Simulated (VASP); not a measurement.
Set up this calculation in VASP 6.6.1, as the native input.

- Task: single point
- Functional: PBE
- Potentials or basis: VASP PAW PBE potentials, release 64 (Cs_sv, H)
- Cutoff: 500 eV
- k mesh: 4 × 4 × 4
- Occupations: gaussian, width 0.01 eV
- Spin: no spin polarisation
- Dipole correction: no
- Further INCAR settings: ALGO = Normal; EDIFF = 1e-06; NBANDS = 12

The structure of CsH lies in POSCAR:

```
CsH
1.0
    0.0000000000      3.3745540558      3.3745540558
    3.3745540558      0.0000000000      3.3745540558
    3.3745540558      3.3745540558      0.0000000000
Cs H
1 1
Direct
    0.0000000000      0.0000000000      0.0000000000
    0.2500000000      0.2500000000      0.2500000000
```

The input as run:

INCAR

```
SYSTEM = CsH
PREC = Accurate ; ENCUT = 500
EDIFF = 1E-6 ; ISMEAR = 0
SIGMA = 0.01 ; LREAL = .False.
LASPH = .True. ; NELM = 120
ALGO = Normal ; ISIF = 2
LWAVE = .False. ; LCHARG = .False.
GGA = PE ; NBANDS = 12
GGA_COMPAT = .False.
```

KPOINTS

```
Automatic mesh
0
Gamma
  4 4 4
  0 0 0
```

Potentials or basis: VASP PAW PBE potentials, release 64 (Cs_sv, H).

Launch:

```bash
$ cat potpaw_PBE.64/Cs_sv/POTCAR potpaw_PBE.64/H/POTCAR > POTCAR
$ mpirun -np 1 vasp_std > vasp.out
```

Results of the run:

| Item | Value |
| --- | --- |
| Pressure | 0.9 GPa |
| Band gap on the k mesh | 2.78 eV (least direct gap 2.86 eV) |

Caveat: the structure was generated, so it needn't be the stable form of CsH; spin-orbit coupling is left out, which moves the levels of the heavy elements.

Run time: 8.9 s on 1 thread of Intel Xeon 8481C, with other jobs on the host, peak memory 0.2 GiB.
